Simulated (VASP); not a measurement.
# MgI2 in VASP: a series of runs

The runs below take MgI2 through relaxation of the atoms, with PBE+D3(BJ).

All numbers are computed with VASP 6.6.1; they aren't measurements. Logs are shortened: lines on timing, memory, paths and dates and some standing lists are left out, and cuts for length are marked.

## Step 1: The cell of the first run

The cell holds a slab with vacuum, 6 atoms: a = 4.131 Å, b = 4.131 Å, c = 24.227 Å, α = 90.00°, β = 90.00°, γ = 120.00°.

## Step 2: Relaxation of the atoms, PBE+D3(BJ) (layers slid over each other)

INCAR

```
PREC = Accurate
ENCUT = 520
EDIFF = 1E-6
ISMEAR = 0
SIGMA = 0.05
LREAL = F
LASPH = T
NELM = 60
ALGO = Normal
ISIF = 2
LWAVE = F
LCHARG = F
LDIPOL = T
IDIPOL = 3
DIPOL = 0.5 0.5 0.403
GGA = PE
IVDW = 12
IBRION = 2
NSW = 40
EDIFFG = -0.003
```

KPOINTS

```
Automatic mesh
0
Gamma
  9 9 1
```

POSCAR

```
MgI2
1.0
    4.1311066717      0.0000000000      0.0000000000
   -2.0655533359      3.5776433235      0.0000000000
    0.0000000000      0.0000000000     24.2265083865
I Mg
4 2
Selective dynamics
Direct
    0.3333333333      0.6666666667      0.1857469483  F F F
    0.6666666667      0.3333333333      0.3244418386  F F T
    1.3333333333      0.6666666667      0.4825514101  F F T
    1.6666666667      0.3333333333      0.6212433899  F F T
    0.0000000000      0.0000000000      0.2551348768  F F T
    1.0000000000      0.0000000000      0.5518641394  F F T
```

Potentials or basis: VASP PAW PBE potentials, release 64 (I, Mg).

On the command line:

```
$ cat potpaw_PBE.64/I/POTCAR potpaw_PBE.64/Mg/POTCAR > POTCAR
$ mpirun -np 1 vasp_std > vasp.out
```

OUTCAR:

```text
PREC = Accurate
   ENCUT = 520
   EDIFF = 1E-6
   ISMEAR = 0
   LREAL = F
   LASPH = T
   NELM = 60
   ISIF = 2
   GGA = PE
   IVDW = 12
   IBRION = 2
   NSW = 40
   EDIFFG = -0.003
 IVDW          = 12

 ion  position               nearest neighbor table
   1  0.333  0.667  0.186-   5 2.92   5 2.92   5 2.92
   2  0.667  0.333  0.324-   5 2.92   5 2.92   5 2.92
   3  0.333  0.667  0.483-   6 2.92   6 2.92   6 2.92
   4  0.667  0.333  0.621-   6 2.92   6 2.92   6 2.92
   5  0.000  0.000  0.255-   2 2.92   2 2.92   2 2.92   1 2.92   1 2.92   1 2.92
   6  0.000  0.000  0.552-   3 2.92   3 2.92   3 2.92   4 2.92   4 2.92   4 2.92

  LATTYP: Found a hexagonal cell.
 ALAT       =     4.1311066717
 C/A-ratio  =     5.8644112369

  Lattice vectors:

 A1 = (   4.1311066717,   0.0000000000,   0.0000000000)
 A2 = (  -2.0655533359,   3.5776433235,   0.0000000000)
 A3 = (   0.0000000000,   0.0000000000,  24.2265083865)

Analysis of symmetry for initial positions (statically):
=====================================================================
 Subroutine PRICEL returns:
 Original cell was already a primitive cell.

 Routine SETGRP: Setting up the symmetry group for a
 hexagonal supercell.

 Subroutine GETGRP returns: Found 12 space group operations
 (whereof  6 operations were pure point group operations)
 out of a pool of 24 trial point group operations.

The static configuration has the point symmetry C_3v.
 The point group associated with its full space group is D_3d.

Analysis of symmetry for dynamics (positions and initial velocities):
=====================================================================
 Subroutine PRICEL returns:
 Original cell was already a primitive cell.

 Routine SETGRP: Setting up the symmetry group for a
 hexagonal supercell.

 Subroutine GETGRP returns: Found 12 space group operations
 (whereof  6 operations were pure point group operations)
 out of a pool of 24 trial point group operations.

The dynamic configuration has the point symmetry C_3v.
 The point group associated with its full space group is D_3d.

Analysis of constrained symmetry for selective dynamics:
=====================================================================
 Subroutine PRICEL returns:
 Original cell was already a primitive cell.

 Routine SETGRP: Setting up the symmetry group for a
[... 117 lines left out ...]
   EFERMI_NEDOS =   21; number of points for ismear=-14 and -15
   IALGO  =     38    algorithm
   IMIX   =      4    mixing-type and parameters
     AMIX     =   0.40;   BMIX     =  1.00
     AMIX_MAG =   1.60;   BMIX_MAG =  1.00
  volume/ion in A,a.u.               =      59.68       402.72
  Fermi-wavevector in a.u.,A,eV,Ry     =   0.731936  1.383159  7.289063  0.535731
  Thomas-Fermi vector in A             =   1.824276
   LORBIT       =      0    0 simple, 1 ext, 2 COOP (PROOUT), +10 PAW based schemes
   GGA     = PE    functional components
   LHFCALC =     F    Hartree Fock is set to
   AEXX    =    0.0000 exact exchange contribution
   IVDW    =    12    specifies the selected vdW correction
   LEPSILON=     F    determine dielectric tensor
   LRPA    =     F    only Hartree local field effects (RPA)
 conjugate gradient relaxation of ions
 non-spin polarized calculation
 Gauss-broadening in eV      SIGMA  =   0.05
  energy-cutoff  :      520.00
  volume of cell :      358.06
 maximum number of plane-waves:      9709
 NGX is ok and might be reduce to    32

--------------------------------------- Ionic step        1  -------------------------------------------

 number of electron      32.0000002 magnetization

 Free energy of the ion-electron system (eV)
  ---------------------------------------------------
  ext. energy  EPLUGINS =         0.00000000
  ---------------------------------------------------
  free energy    TOTEN  =       -15.43689422 eV

  energy without entropy =      -15.43689422  energy(sigma->0) =      -15.43689422

------------------------ aborting loop because EDIFF is reached ----------------------------------------

 Edisp (eV)   -1.59929

 E8    (eV) :    -0.7350
[... 117 lines left out ...]
  FREE ENERGIE OF THE ION-ELECTRON SYSTEM (eV)
  ---------------------------------------------------
  free  energy   TOTEN  =       -17.0368405917 eV

  energy  without entropy=      -17.0368405917  energy(sigma->0) =      -17.03684059

 vacuum level on the upper side and lower side of the slab       (xc-potential included)         0.008        -0.022

 dipolmoment           0.000000      0.000000      0.000483 electrons x Angstroem

[... ionic steps 4 to 27 ...]

--------------------------------------- Ionic step       28  -------------------------------------------

 number of electron      32.0000001 magnetization

------------------------ aborting loop because EDIFF is reached ----------------------------------------
[... 83 lines left out ...]
--------------------------------------- Ionic step       30  -------------------------------------------

 number of electron      32.0000001 magnetization

 dipolmoment           0.000000      0.000000     -0.000094 electrons x Angstroem

 Free energy of the ion-electron system (eV)
  ---------------------------------------------------
  ext. energy  EPLUGINS =         0.00000000
  ---------------------------------------------------
  free energy    TOTEN  =       -15.40750242 eV

  energy without entropy =      -15.40750242  energy(sigma->0) =      -15.40750242

 E-fermi :  -1.1999     XC(G=0):  -5.0396

 val. band max:       -1.4168806669   @ k =   0.0000   0.0000   0.0000
 cond. band min:       2.2088736038   @ k =   0.4444   0.0000   0.0000
 fundamental gap:      3.6257542707
 Fermi energy:        -1.1999437393

 k-point     1 :       0.0000    0.0000    0.0000
  band No.  band energies     occupation
      1     -13.4240      2.00000
      2     -13.3332      2.00000
      3     -12.8914      2.00000
      4     -12.7890      2.00000
      5      -4.7679      2.00000
      6      -4.3165      2.00000
[... 265 lines left out ...]
     19       4.6416      0.00000
     20       4.6417      0.00000

------------------------ aborting loop because EDIFF is reached ----------------------------------------

 vacuum level on the upper side and lower side of the slab       (xc-potential included)        -0.010        -0.009

 Edisp (eV)   -1.64219

 E8    (eV) :    -0.7546

  FORCE on cell =-STRESS in cart. coord.  units (eV):
  Direction    XX          YY          ZZ          XY          YZ          ZX
  --------------------------------------------------------------------------------------
  -------------------------------------------------------------------------------------
  Total      -0.11654    -0.11654    -0.02743     0.00000     0.00000     0.00000
  in kB      -0.52146    -0.52146    -0.12275     0.00000     0.00000     0.00000
  external pressure =       -0.39 kB  Pullay stress =        0.00 kB
[... 21 lines left out ...]
  FREE ENERGIE OF THE ION-ELECTRON SYSTEM (eV)
  ---------------------------------------------------
  free  energy   TOTEN  =       -17.0496905976 eV

  energy  without entropy=      -17.0496905976  energy(sigma->0) =      -17.04969060

 reached required accuracy - stopping structural energy minimisation

 vacuum level on the upper side and lower side of the slab         4.909         4.909
```

Wall time 30 min (1 thread of Intel Xeon (Emerald Rapids), shared host); peak memory 0.52 GiB.

What came out:

```
Free energy                : -17.0497 eV
Energy gained by relaxing  : 2.3 meV/atom
Ionic steps                : 30
Band gap on the k mesh     : 3.63 eV (least direct gap 3.94 eV)
Dispersion energy per atom : -0.274 eV
```

Step by step:
```csv
step,energy change (eV),largest force on free atoms (eV/Å),pressure (GPa)
1,0.0000,0.0487,-0.11
2,-0.0002,0.0396,-0.12
3,-0.0007,0.0349,-0.15
4,-0.0006,0.0738,-0.21
5,-0.0008,0.0528,-0.17
6,-0.0010,0.0455,-0.18
7,-0.0014,0.0415,-0.20
8,-0.0014,0.0758,-0.23
9,-0.0016,0.0587,-0.21
10,-0.0020,0.0440,-0.21
11,-0.0026,0.0444,-0.19
12,-0.0021,0.0897,-0.15
13,-0.0027,0.0533,-0.18
14,-0.0031,0.0455,-0.18
15,-0.0041,0.0528,-0.17
16,-0.0055,0.0873,-0.16
17,-0.0054,0.1574,-0.14
18,-0.0059,0.1207,-0.15
19,-0.0062,0.1193,-0.15
20,-0.0071,0.1137,-0.14
21,-0.0087,0.1031,-0.13
22,-0.0111,0.0835,-0.11
23,-0.0132,0.0480,-0.06
24,-0.0134,0.0251,-0.05
25,-0.0134,0.0156,-0.05
26,-0.0135,0.0143,-0.04
27,-0.0135,0.0048,-0.04
28,-0.0135,0.0032,-0.04
29,-0.0135,0.0031,-0.04
30,-0.0135,0.0010,-0.04
```

Final structure:
```yaml
crystal:
  lattice:
    - [4.13111, 0.00000, 0.00000]
    - [-2.06555, 3.57764, 0.00000]
    - [0.00000, 0.00000, 24.22651]
  atoms:
    - { symbol: I, position: [0.33333, 0.66667, 0.18575] }
    - { symbol: I, position: [0.66667, 0.33333, 0.32421] }
    - { symbol: I, position: [0.33333, 0.66667, 0.46844] }
    - { symbol: I, position: [0.66667, 0.33333, 0.60689] }
    - { symbol: Mg, position: [0.00000, 0.00000, 0.25505] }
    - { symbol: Mg, position: [0.00000, 0.00000, 0.53758] }
```

Caveat: the cell differs from its parent crystal (layers slid over each other); spin-orbit coupling is left out, which moves the levels of the heavy elements.

## Step 3: Relaxation of the atoms, PBE+D3(BJ)

INCAR

```
SYSTEM = MgI2
PREC = Accurate
ENCUT = 520
EDIFF = 1E-7
ISMEAR = 0
SIGMA = 0.05
LREAL = .FALSE.
LASPH = .TRUE.
NELM = 80
ALGO = Normal
ISIF = 2
LWAVE = .FALSE.
LCHARG = .FALSE.
LDIPOL = .TRUE.
IDIPOL = 3
DIPOL = 0.5 0.5 0.404
GGA = PE
IVDW = 12
IBRION = 2
NSW = 40
EDIFFG = -0.003
```

KPOINTS

```
Automatic mesh
0
G
  9 9 1
  0 0 0
```

POSCAR

```
MgI2
1.0
    4.1311066717      0.0000000000      0.0000000000
   -2.0655533359      3.5776433235      0.0000000000
    0.0000000000      0.0000000000     24.2265083865
I Mg
4 2
Selective dynamics
Direct
    0.3333333333      0.6666666667      0.1857469483  F F F
    0.6666666667      0.3333333333      0.3245723266  F F T
    0.6666666667      0.3333333333      0.4824985098  F F T
    1.0000000000      0.0000000000      0.6213238881  F F T
    0.0000000000      0.0000000000      0.2551596375  F F T
    0.3333333333     -0.3333333333      0.5519111989  F F T
```

Potentials or basis: VASP PAW PBE potentials, release 64 (I, Mg).

On the command line:

```
$ cat potpaw_PBE.64/I/POTCAR potpaw_PBE.64/Mg/POTCAR > POTCAR
$ mpirun -np 1 vasp_std > vasp.out
```

Wall time 32 min (1 thread of Oxide Virtual Turin-like, shared host); peak memory 0.5 GiB.

It converged, with:

```yaml
Free_energy: -16.9860 eV
Energy_gained_by_relaxing: 3.7 meV/atom
Ionic_steps: 22
Band_gap_on_the_k_mesh: 3.60 eV (least direct gap 3.94 eV)
Dispersion_energy_per_atom: -0.260 eV
```

Step by step:
| step | energy change (eV) | largest force on free atoms (eV/Å) | pressure (GPa) |
| --- | --- | --- | --- |
| 1 | 0.0000 | 0.1627 | 0.00 |
| 2 | -0.0023 | 0.1212 | 0.04 |
| 3 | -0.0052 | 0.1011 | 0.14 |
| 4 | -0.0065 | 0.0617 | 0.15 |
| 5 | -0.0076 | 0.0903 | 0.18 |
| 6 | -0.0076 | 0.0958 | 0.18 |
| 7 | -0.0086 | 0.0650 | 0.17 |
| 8 | -0.0096 | 0.0565 | 0.14 |
| 9 | -0.0108 | 0.0478 | 0.13 |
| 10 | -0.0124 | 0.0948 | 0.10 |
| 11 | -0.0129 | 0.0928 | 0.10 |
| 12 | -0.0142 | 0.0843 | 0.08 |
| 13 | -0.0164 | 0.0684 | 0.05 |
| 14 | -0.0194 | 0.0367 | -0.01 |
| 15 | -0.0193 | 0.1226 | -0.12 |
| 16 | -0.0203 | 0.0652 | -0.06 |
| 17 | -0.0208 | 0.0491 | -0.06 |
| 18 | -0.0216 | 0.0541 | -0.05 |
| 19 | -0.0217 | 0.0629 | -0.04 |
| 20 | -0.0221 | 0.0173 | -0.06 |
| 21 | -0.0221 | 0.0150 | -0.06 |
| 22 | -0.0221 | 0.0030 | -0.06 |

Final structure:
```
I Mg
1.0
     4.13111    0.00000    0.00000
    -2.06555    3.57764    0.00000
     0.00000    0.00000   24.22651
I Mg
4 2
Direct
  0.33333 0.66667 0.18575
  0.66667 0.33333 0.32440
  0.66667 0.33333 0.49632
  0.00000 0.00000 0.63494
  0.00000 0.00000 0.25511
  0.33333 0.66667 0.56560
```

Levels at points of the mesh, in eV from the valence-band top:
```tsv
k point	band 12	band 13	band 14	band 15	band 16	band 17	band 18	band 19	band 20
(0.00, 0.00, 0.00)	-0.28	-0.03	-0.03	0.00	0.00	3.94	4.32	4.88	4.97
```

Caveat: spin-orbit coupling is left out, which moves the levels of the heavy elements.
